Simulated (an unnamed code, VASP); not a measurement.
**InP: VASP beside the unnamed code**

```
In P
1.0
     4.27800    0.00000    0.00000
    -2.13900    3.70486    0.00000
     0.00000    0.00000   28.00000
In P
1 1
Cartesian
  0.0000 2.4699 14.4285
  2.1390 1.2350 13.5715
```

Alike in both runs: task single point; functional LDA; k mesh 9 × 9 × 1; occupations gaussian, width 0.02 eV; no spin polarisation.

|  | VASP | unnamed code |
| --- | --- | --- |
| version | VASP 6.6.1 | unnamed code |
| potentials or method | VASP PAW LDA potentials, release 64 (In_d, P), cutoff 400 eV | scalar-relativistic, plane waves, PAW |
| valence electrons in the cell | 18 | 18 |

|  | VASP | unnamed code | unnamed code less VASP |
| --- | --- | --- | --- |
| gap on the k mesh at the Fermi level (eV) | 1.09 | 1.08 | -0.016 |
| least direct gap on the mesh (eV) | 1.09 | 1.08 | -0.016 |
| rms of the force components (eV/Å) | 0.738 | 0.733 | -0.0049 |

LDA's correlation is that of Perdew and Zunger in VASP and of Perdew and Wang (1992) in the unnamed code. Atom by atom the forces differ by 0.005 eV/Å (rms over components).

Run times:

|  | VASP | unnamed code |
| --- | --- | --- |
| wall time | not given | 7.2 s |
| run on | 1 core | 1 thread |
| processor | AMD EPYC 7R43 (Zen 3) | Arm Neoverse V2 |
| launch command | `mpirun -np 1 vasp_std > vasp.out` | `dft run input.yaml --threads 1 --pin off --max-ram 3072MiB --backend cpu --events-out ev --progress --plain --runs-dir out` |

Each time is that of a single run on a host shared with other jobs, which can slow it. A time includes anything else that the run computed. The unnamed code was a development build.
